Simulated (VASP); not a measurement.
Here is a VASP 6.6.1 calculation.

File POSCAR:

```
ZnSe
1.0
    4.0806099660      0.0000000000      0.0000000000
   -2.0403049830      3.5339118935      0.0000000000
    0.0000000000      0.0000000000     24.6000000000
Zn Se
1 1
Direct
    0.3333333333      0.6666666667      0.3332847336
    0.6666666667      0.3333333333      0.3333819331
```

The input INCAR.step1:

```
SYSTEM = ZnSe
PREC = Accurate
ENCUT = 400
EDIFF = 1E-5
ISMEAR = -1
SIGMA = 0.02
LREAL = .FALSE.
LASPH = .TRUE.
NELM = 120
ALGO = Normal
ISIF = 2
LWAVE = .TRUE.
LCHARG = .FALSE.
LDIPOL = .TRUE.
IDIPOL = 3
DIPOL = 0.5 0.5 0.333
GGA = PE
NBANDS = 16
GGA_COMPAT = .FALSE.
NELMDL = -8
```

The input INCAR.step2:

```
SYSTEM = ZnSe
PREC = Accurate
ENCUT = 400
EDIFF = 1E-6
ISMEAR = -1
SIGMA = 0.02
LREAL = .FALSE.
LASPH = .TRUE.
NELM = 120
ALGO = Normal
ISIF = 2
LWAVE = .FALSE.
LCHARG = .FALSE.
LDIPOL = .TRUE.
IDIPOL = 3
DIPOL = 0.5 0.5 0.333
GGA = PE
LHFCALC = .TRUE.
HFSCREEN = 0.2079
PRECFOCK = Normal
ISTART = 1
NBANDS = 16
GGA_COMPAT = .FALSE.
```

Contents of KPOINTS:

```
regular mesh
0
G
  6 6 1
  0 0 0
```

Potentials or basis: VASP PAW PBE potentials, release 64 (Zn, Se).

Command:

```bash
$ cat potpaw_PBE.64/Zn/POTCAR potpaw_PBE.64/Se/POTCAR > POTCAR
$ cp INCAR.step1 INCAR
$ mpirun -np 1 vasp_std > vasp.out
$ cp INCAR.step2 INCAR
$ mpirun -np 1 vasp_std > vasp.out
```

Problem. Estimate the band gap on the k mesh.

Solution. 2.99 eV.

The HSE06 single point behind this (2 atoms in its input) took 47 min of wall time on one MPI rank of virtual AMD Turin. The host was shared, so the time is rough.
